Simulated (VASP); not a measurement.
Input of a VASP 6.6.1 run:

INCAR

```
SYSTEM = GaSb
ALGO = Normal
DIPOL = 0.5 0.5 0.368
EDIFF = 1E-6
ENCUT = 400
GGA = PE
GGA_COMPAT = .False.
IDIPOL = 3
ISIF = 2
ISMEAR = 0
IVDW = 12
LASPH = .True.
LCHARG = .False.
LDIPOL = .True.
LREAL = .False.
LWAVE = .False.
NBANDS = 26
NELM = 120
NELMDL = -8
PREC = Accurate
SIGMA = 0.05
```

KPOINTS

```
k-points
0
Gamma
  6 6 1
  0 0 0
```

The input POSCAR:

```
GaSb
1.0
    4.3491655207      0.0000000000      0.0000000000
   -2.1745827604      3.7664878262      0.0000000000
    0.0000000000      0.0000000000     18.9102906451
Ga Sb
2 2
Direct
    0.3333333333      0.6666666667      0.2752546442
    0.6666666667      0.3333333333      0.4976280281
    0.6666666667      0.3333333333      0.2379656709
    0.3333333333      0.6666666667      0.4603390549
```

Potentials or basis: VASP PAW PBE potentials, release 64 (Ga_d, Sb).

Run with:

```bash
$ cat potpaw_PBE.64/Ga_d/POTCAR potpaw_PBE.64/Sb/POTCAR > POTCAR
$ mpirun -np 1 vasp_std > vasp.out
```

(1) What does it give for the band gap on the k mesh?

(2) What does it give for the dispersion energy per atom?

Answers

(1) 0.09 eV.

(2) -0.200 eV.

Caveat: semilocal functionals underestimate gaps, and a narrow one can read as zero; spin-orbit coupling is left out, which moves the levels of the heavy elements.

Run time: the PBE+D3(BJ) single point behind this (4 atoms in its input) took 84 s (wall time) on one MPI rank of Intel Xeon 8481C. The host was shared with other jobs.
